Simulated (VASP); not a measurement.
# SiO2 (P4_2/mnm) in VASP: further runs, part 3 of 3

VASP 6.6.1.

## (6) Single point, LDA (7.66 Å³/atom)

This run uses another cell than the first one, of 7.66 Å³/atom.

The input, INCAR:

```
PREC = Accurate
ENCUT = 1340
EDIFF = 1E-6
ISMEAR = 0
SIGMA = 0.05
LREAL = False
LASPH = True
NELM = 120
ALGO = Normal
ISIF = 2
LWAVE = False
LCHARG = True
LELF = True
LVHAR = True
NBANDS = 25
GGA_COMPAT = False
```

The input, KPOINTS:

```
Automatic mesh
0
Gamma
  6 6 10
```

The input, POSCAR:

```
SiO2
1.0
    4.4150584035      0.0000000000      0.0000000000
    0.0000000000      4.4150584035      0.0000000000
    0.0000000000      0.0000000000      2.3571996816
Si O
2 4
Direct
    0.5000000000      0.5000000000      0.5000000000
    0.0000000000      0.0000000000      0.0000000000
    0.6944252994      0.6944252994      0.0000000000
    0.1944252994      0.8055747006      0.5000000000
    0.3055747006      0.3055747006      0.0000000000
    0.8055747006      0.1944252994      0.5000000000
```

Potentials or basis: VASP PAW LDA potentials, release 64 (Si, O_h).

Run with:

```bash
> cat potpaw_LDA.64/Si/POTCAR potpaw_LDA.64/O_h/POTCAR > POTCAR
> mpirun -np 1 vasp_std > vasp.out
```

OUTCAR:

```text
PREC = Accurate
   ENCUT = 1340
   EDIFF = 1E-6
   ISMEAR = 0
   LREAL = False
   LASPH = True
   NELM = 120
   ISIF = 2

 ion  position               nearest neighbor table
   1  0.500  0.500  0.500-   3 1.69   5 1.69   3 1.69   5 1.69   4 1.91   6 1.91
   2  0.000  0.000  0.000-   4 1.69   6 1.69   4 1.69   6 1.69   5 1.91   3 1.91
   3  0.694  0.694  0.000-   1 1.69   1 1.69   2 1.91
   4  0.194  0.806  0.500-   2 1.69   2 1.69   1 1.91
   5  0.306  0.306  0.000-   1 1.69   1 1.69   2 1.91
   6  0.806  0.194  0.500-   2 1.69   2 1.69   1 1.91

  LATTYP: Found a simple tetragonal cell.
 ALAT       =     4.4150584035
 C/A-ratio  =     0.5339000000

  Lattice vectors:

 A1 = (   4.4150584035,   0.0000000000,   0.0000000000)
 A2 = (   0.0000000000,   4.4150584035,   0.0000000000)
 A3 = (   0.0000000000,   0.0000000000,   2.3571996816)

Analysis of symmetry for initial positions (statically):
=====================================================================
 Subroutine PRICEL returns:
 Original cell was already a primitive cell.

 Routine SETGRP: Setting up the symmetry group for a
 simple tetragonal supercell.

 Subroutine GETGRP returns: Found 16 space group operations
 (whereof  8 operations were pure point group operations)
 out of a pool of 16 trial point group operations.

The static configuration has the point symmetry D_2h.
 The point group associated with its full space group is D_4h.

Analysis of symmetry for dynamics (positions and initial velocities):
=====================================================================
 Subroutine PRICEL returns:
 Original cell was already a primitive cell.

 Routine SETGRP: Setting up the symmetry group for a
 simple tetragonal supercell.

 Subroutine GETGRP returns: Found 16 space group operations
 (whereof  8 operations were pure point group operations)
 out of a pool of 16 trial point group operations.

The dynamic configuration has the point symmetry D_2h.
 The point group associated with its full space group is D_4h.

 Subroutine INISYM returns: Found 16 space group operations
 (whereof  8 operations are pure point group operations),
 and found     1 'primitive' translations

----------------------------------------------------------------------------------------

                                     Primitive cell

  volume of cell :      45.9483

  direct lattice vectors                    reciprocal lattice vectors
     4.415058403  0.000000000  0.000000000     0.226497570  0.000000000  0.000000000
     0.000000000  4.415058403  0.000000000     0.000000000  0.226497570  0.000000000
     0.000000000  0.000000000  2.357199682     0.000000000  0.000000000  0.424232197

  length of vectors
     4.415058403  4.415058403  2.357199682     0.226497570  0.226497570  0.424232197

  position of ions in fractional coordinates (direct lattice)
     0.500000000  0.500000000  0.500000000
     0.000000000  0.000000000  0.000000000
     0.694425299  0.694425299  0.000000000
     0.194425299  0.805574701  0.500000000
     0.305574701  0.305574701  0.000000000
     0.805574701  0.194425299  0.500000000

  ion indices of the primitive-cell ions
   primitive index   ion index
                 1           1
                 2           2
                 3           3
                 4           4
                 5           5
[... 22 lines left out ...]

 Subroutine IBZKPT returns following result:
 ===========================================

 Found     60 irreducible k-points:

 Following reciprocal coordinates:
            Coordinates               Weight
  0.000000  0.000000  0.000000      1.000000
  0.166667  0.000000  0.000000      4.000000
  0.333333  0.000000  0.000000      4.000000
  0.500000  0.000000  0.000000      2.000000
  0.166667  0.166667  0.000000      4.000000
  0.333333  0.166667  0.000000      8.000000
[... 16 lines left out ...]
  0.333333  0.000000  0.200000      8.000000
  0.500000  0.000000  0.200000      4.000000
 [... further k-points ...]
   k-points           NKPTS =     60   k-points in BZ     NKDIM =     60   number of bands    NBANDS=     25
   number of dos      NEDOS =    301   number of ions     NIONS =      6
   total plane-waves  NPLWV =  81648
   dimension x,y,z NGX =    54 NGY =   54 NGZ =   28
   dimension x,y,z NGXF=   108 NGYF=  108 NGZF=   56
   ions per type =               2   4
   NGX,Y,Z   is equivalent  to a cutoff of  20.33, 20.33, 19.75 a.u.
   NGXF,Y,Z  is equivalent  to a cutoff of  40.67, 40.67, 39.50 a.u.
 SYSTEM =  unknown system
   PREC   = accura    normal or accurate (medium, high low for compatibility)
   ISTART =      0    job   : 0-new  1-cont  2-samecut
   ICHARG =      2    charge: 1-file 2-atom 10-const
   ISPIN  =      1    spin polarized calculation?
   LNONCOLLINEAR =      F non collinear calculations
   LSORBIT =      F    spin-orbit coupling
   LASPH  =      T    aspherical Exc in radial PAW
   ENCUT  = 1340.0 eV  98.49 Ry    9.92 a.u.  13.18 13.18  7.04*2*pi/ulx,y,z
   NELM   =    120;   NELMIN=  2; NELMDL= -5     # of ELM steps
   EDIFF  = 0.1E-05   stopping-criterion for ELM
   LREAL  =      F    real-space projection
[... 7 lines left out ...]
   TEBEG  =    0.0;   TEEND  =   0.0 temperature during run
   PSTRESS=    0.0 pullay stress
   NELECT =      32.0000    total number of electrons
   NUPDOWN=      -1.0000    fix difference up-down
   EMIN   =  10.00;   EMAX   =-10.00  energy-range for DOS
   EFERMI =   0.00;   METHOD = LEGACY
   ISMEAR =     0;   SIGMA  =   0.05  broadening in eV -4-tet -1-fermi 0-gaus
   EFERMI_NEDOS =   21; number of points for ismear=-14 and -15
   IALGO  =     38    algorithm
   IMIX   =      4    mixing-type and parameters
     AMIX     =   0.40;   BMIX     =  1.00
     AMIX_MAG =   1.60;   BMIX_MAG =  1.00
  volume/ion in A,a.u.               =       7.66        51.68
  Fermi-wavevector in a.u.,A,eV,Ry     =   1.451115  2.742209 28.650247  2.105734
  Thomas-Fermi vector in A             =   2.568649
   LORBIT       =      0    0 simple, 1 ext, 2 COOP (PROOUT), +10 PAW based schemes
   GGA     = CA    functional components
   LHFCALC =     F    Hartree Fock is set to
   AEXX    =    0.0000 exact exchange contribution
   IVDW    =     0    specifies the selected vdW correction
   LEPSILON=     F    determine dielectric tensor
   LRPA    =     F    only Hartree local field effects (RPA)
 non-spin polarized calculation
 Gauss-broadening in eV      SIGMA  =   0.05
  energy-cutoff  :     1340.00
  volume of cell :       45.95
 maximum number of plane-waves:      5166
 NGX is ok and might be reduce to    54

 number of electron      31.9999997 magnetization

 Free energy of the ion-electron system (eV)
  ---------------------------------------------------
  ext. energy  EPLUGINS =         0.00000000
  ---------------------------------------------------
  free energy    TOTEN  =       -50.24603939 eV

  energy without entropy =      -50.24603939  energy(sigma->0) =      -50.24603939

 E-fermi :   8.6551     XC(G=0): -12.7467

 val. band max:        8.3830781660   @ k =   0.0000   0.0000   0.0000
 cond. band min:      14.0868817171   @ k =   0.0000   0.0000   0.0000
 fundamental gap:      5.7038035511
 Fermi energy:         8.6550826931

 k-point     1 :       0.0000    0.0000    0.0000
  band No.  band energies     occupation
      1     -13.9979      2.00000
      2     -10.7312      2.00000
      3     -10.6263      2.00000
      4     -10.6263      2.00000
      5      -2.4102      2.00000
      6       1.2794      2.00000
[... 661 lines left out ...]
     24      22.8677      0.00000
     25      23.8572      0.00000

 [... further k-points ...]

------------------------ aborting loop because EDIFF is reached ----------------------------------------

  FORCE on cell =-STRESS in cart. coord.  units (eV):
  Direction    XX          YY          ZZ          XY          YZ          ZX
  --------------------------------------------------------------------------------------
  -------------------------------------------------------------------------------------
  Total       -5.8249065     -5.8249065     25.9062728     -0.0000000      0.0000000      0.0000000
  in kB     -203.1095114   -203.1095114    903.3295901     -0.0000000      0.0000000      0.0000000
  external PRESSURE =     165.7035224 kB  Pullay stress =       0.0000000 kB

 VOLUME and BASIS-vectors are now :
 -----------------------------------------------------------------------------
  energy-cutoff  :     1340.00
  volume of cell :       45.95
      direct lattice vectors                 reciprocal lattice vectors
     4.415058403  0.000000000  0.000000000     0.226497570  0.000000000  0.000000000
     0.000000000  4.415058403  0.000000000     0.000000000  0.226497570  0.000000000
     0.000000000  0.000000000  2.357199682     0.000000000  0.000000000  0.424232197

 POSITION                                       TOTAL-FORCE (eV/Angst)
 -----------------------------------------------------------------------------------
      2.20753      2.20753      1.17860         0.000000      0.000000     -0.000000
      0.00000      0.00000      0.00000         0.000000      0.000000     -0.000000
      3.06593      3.06593      0.00000        -0.797172     -0.797172      0.000000
      0.85840      3.55666      1.17860        -0.797172      0.797172     -0.000000
      1.34913      1.34913      0.00000         0.797172      0.797172     -0.000000
      3.55666      0.85840      1.17860         0.797172     -0.797172      0.000000
 -----------------------------------------------------------------------------------
    total drift:                                0.000000      0.000000     -0.000000

  FREE ENERGIE OF THE ION-ELECTRON SYSTEM (eV)
  ---------------------------------------------------
  free  energy   TOTEN  =       -50.2460393895 eV

  energy  without entropy=      -50.2460393895  energy(sigma->0) =      -50.24603939
```

stdout:

```text
POSCAR found type information on POSCAR SiO
 POSCAR found :  2 types and       6 ions
 scaLAPACK will be used
 LDA part: xc-table for (Slater(with rela. corr.)+CA(PZ))
 , standard interpolation
 POSCAR, INCAR and KPOINTS ok, starting setup
 FFT: planning ... GRIDC
 FFT: planning ... GRID_SOFT
 FFT: planning ... GRID
 WAVECAR not read
 entering main loop
```

Run time: 4.3 min. Hardware: 1 thread of Intel Xeon Platinum 8259CL at 2.50GHz (Skylake/Cascade Lake), shared host; peak memory 0.36 GiB.

What came out:

| Property | Result |
| --- | --- |
| Free energy | -50.2460 eV |
| Pressure | 16.6 GPa |
| Largest force | 1.127 eV/Å |
| Band gap on the k mesh | 5.70 eV |

Forces in eV/Å, atoms in the order of the input:
```
Si   0.000  0.000  0.000
Si   0.000  0.000  0.000
O   -0.797 -0.797  0.000
O   -0.797  0.797  0.000
O    0.797  0.797  0.000
O    0.797 -0.797  0.000
```

Stress tensor (GPa, compression positive):
```
-20.31   0.00   0.00
  0.00 -20.31   0.00
  0.00   0.00  90.33
```

Levels at points of the mesh, in eV from the valence-band top:
```
           k point  band 14  band 15  band 16  band 17  band 18  band 19
(0.00, 0.00, 0.00)    -0.98    -0.97     0.00     5.70    10.04    10.20
(0.50, 0.00, 0.00)    -1.22    -1.21    -1.21     7.97     7.97    10.86
(0.50, 0.50, 0.00)    -1.90    -1.57    -1.57     8.60     8.60    10.57
(0.00, 0.00, 0.50)    -2.38    -2.28    -2.28     8.93     8.93    11.56
(0.50, 0.00, 0.50)    -2.24    -1.43    -1.43     8.56     8.56     8.64
(0.50, 0.50, 0.50)    -1.80    -1.24    -1.24     6.77     6.77    10.58
```

Caveat: the stress differs along the axes, from -20 to 90 GPa; forces of over 1 eV/Å act on the atoms, so gaps and moduli don't describe the material at rest.

## (7) Single point, LDA (7.66 Å³/atom)

This run uses another cell than the first one, of 7.66 Å³/atom.

The input, INCAR:

```
PREC     = Accurate       # precision mode
ENCUT    = 1340           # plane-wave cutoff, eV
EDIFF    = 1E-6           # SCF threshold, eV
ISMEAR   = 0              # smearing method
SIGMA    = 0.05           # smearing width, eV
LREAL    = False          # projectors in reciprocal space
LASPH    = True           # aspherical terms in the spheres
NELM     = 120            # most SCF steps
ALGO     = Normal         # electronic algorithm
ISIF     = 2              # what is computed and relaxed
LWAVE    = False          # write WAVECAR
LCHARG   = False          # write CHGCAR
NBANDS   = 25             # bands
GGA_COMPAT= False
```

The input, KPOINTS:

```
regular mesh
0
Gamma
  6 6 10
```

Edit POSCAR of step 6 so:

```diff
@@ -2,5 +2,5 @@
 1.0
-    4.4150584035      0.0000000000      0.0000000000
-    0.0000000000      4.4150584035      0.0000000000
-    0.0000000000      0.0000000000      2.3571996816
+    3.9106247882      0.0000000000      0.0000000000
+    0.0000000000      3.9106247882      0.0000000000
+    0.0000000000      0.0000000000      3.0045330248
 Si O
```

Run with:

```bash
> cat potpaw_LDA.64/Si/POTCAR potpaw_LDA.64/O_h/POTCAR > POTCAR
> mpirun -np 1 vasp_std > vasp.out
```

Wall time 3.3 min (1 thread of Intel Xeon Platinum 8259CL at 2.50GHz (Skylake/Cascade Lake), shared host); peak memory 0.36 GiB.

The run converged. Its results:

- Free energy: -50.7332 eV
- Pressure: 0.1 GPa
- Largest force: 0.738 eV/Å
- Band gap on the k mesh: 4.65 eV

Forces on the atoms (eV/Å):
```
Si   0.000  0.000  0.000
Si   0.000  0.000  0.000
O    0.522  0.522  0.000
O    0.522 -0.522  0.000
O   -0.522 -0.522  0.000
O   -0.522  0.522  0.000
```

Stress tensor (GPa, compression positive):
```
 23.56   0.00   0.00
  0.00  23.56   0.00
  0.00   0.00 -46.70
```

Levels at points of the mesh, in eV from the valence-band top:
| k point | band 14 | band 15 | band 16 | band 17 | band 18 | band 19 |
| --- | --- | --- | --- | --- | --- | --- |
| (0.00, 0.00, 0.00) | -0.46 | -0.46 | 0.00 | 4.65 | 5.11 | 6.36 |
| (0.50, 0.00, 0.00) | -2.69 | -0.77 | -0.77 | 6.65 | 6.65 | 7.42 |
| (0.50, 0.50, 0.00) | -3.05 | -1.35 | -1.35 | 6.31 | 6.31 | 8.86 |
| (0.00, 0.00, 0.50) | -3.38 | -2.15 | -2.15 | 9.45 | 9.45 | 11.59 |
| (0.50, 0.00, 0.50) | -1.53 | -1.26 | -1.26 | 9.34 | 9.34 | 11.71 |
| (0.50, 0.50, 0.50) | -1.00 | -0.91 | -0.91 | 7.84 | 7.84 | 11.68 |

Caveat: the stress differs along the axes, from -47 to 24 GPa. A k mesh can miss the band edges.

## (8) Summary

| potentials or basis | cell | cutoff (eV) | gap on the mesh (eV) | pressure (GPa) | largest force (eV/Å) |
| --- | --- | --- | --- | --- | --- |
| VASP PAW LDA potentials, release 64 (Si, O) | a = 4.528, b = 4.528, c = 2.600 Å, 6 atoms | 600 | 3.58 | -30.6 | 1.93 |
| VASP PAW LDA potentials, release 64 (Si, O_h) | a = 4.049, b = 4.049, c = 2.893 Å, 6 atoms | 1340 | 4.83 | -11.4 | 0.46 |
| VASP PAW LDA potentials, release 64 (Si, O_h) | a = 4.218, b = 4.218, c = 2.335 Å, 6 atoms | 1340 | 7.61 | 56.8 | 0.50 |
| VASP PAW LDA potentials, release 64 (Si, O_h) | a = 4.367, b = 4.367, c = 2.332 Å, 6 atoms | 1340 | 6.21 | 29.5 | 0.68 |
| VASP PAW LDA potentials, release 64 (Si, O_h) | a = 4.415, b = 4.415, c = 2.357 Å, 6 atoms | 1340 | 5.70 | 16.6 | 1.13 |
| VASP PAW LDA potentials, release 64 (Si, O_h) | a = 3.911, b = 3.911, c = 3.005 Å, 6 atoms | 1340 | 4.65 | 0.1 | 0.74 |

Alike in all rows: task single point; level LDA; no spin polarisation; k mesh 6 × 6 × 10; smearing gaussian 0.05 eV.

Caveats: forces of over 1 eV/Å act on the atoms, so gaps and moduli don't describe the material at rest (at least some runs); the stress differs along the axes, from -43 to -7 GPa (at least some runs); the stress differs along the axes, from -41 to 3 GPa (at least some runs); the stress differs along the axes, from 19 to 133 GPa (at least some runs); the stress differs along the axes, from -11 to 110 GPa (at least some runs); the stress differs along the axes, from -20 to 90 GPa (at least some runs); the stress differs along the axes, from -47 to 24 GPa (at least some runs).

Absolute energies hang on the potentials; compare differences alone.
